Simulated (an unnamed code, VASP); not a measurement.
Two plane-wave programs on TiGeSe4

```
Ti Ge Se
1.0
     3.58542    0.00059    0.00174
    -1.79214    3.10478   -0.00417
     0.00594   -0.02573   27.50087
Ti Ge Se
2 2 8
Direct
  0.00740 0.98465 0.99933
  0.00464 0.00244 0.50018
  0.01186 0.02163 0.24978
  0.97552 0.98994 0.75068
  0.67156 0.33535 0.44446
  0.67344 0.31787 0.94361
  0.67847 0.35414 0.19412
  0.64218 0.32270 0.69501
  0.34544 0.68930 0.30546
  0.30912 0.65790 0.80635
  0.34119 0.65329 0.05507
  0.33918 0.67078 0.55595
```

Change from the starting cell: cell x2, atoms moved at random (sigma 0.15 Å) and cell strained at random (1.5 %), then relaxed without symmetry.

Alike in both runs: functional PBE; k mesh 6 × 6 × 1; occupations gaussian, width 0.2 eV; no spin polarisation.

The unnamed code relaxed the structure, and its values are those at the end. VASP's run is a single point on that final structure, the one shown.

|  | VASP | unnamed code |
| --- | --- | --- |
| version | VASP 6.6.1 | unnamed code |
| potentials or method | VASP PAW PBE potentials, release 64 (Ti_sv, Ge_d, Se), cutoff 520 eV | scalar-relativistic, plane waves, PAW |
| valence electrons in the cell | 100 | 180 |

```tsv
	VASP	unnamed code	unnamed code less VASP
gap on the k mesh at the Fermi level (eV)	none	none	-
pressure (GPa)	0.1	0.0	-0.08
rms of the force components (eV/Å)	0.012	0.005	-0.0067
```

A gap of «none» marks a metal or a gap that the smearing closes. VASP's potentials hold 100 valence electrons a cell and the unnamed code's 180, so a difference there can come from the potentials and not from the codes.

Cost of the runs:

- unnamed code: 242 s of wall time on 1 thread of an Intel Xeon 6975P-C (Granite Rapids), started by `dft run input.yaml --threads 1 --pin off --max-ram 2560MiB --backend cpu --events-out ev --progress --plain --runs-dir out`.

Each run was timed once on a shared host, so it is rough. The unnamed code's time covers its whole relaxation, of 7 steps. The unnamed code was a development build. These times show the scale of the cost.
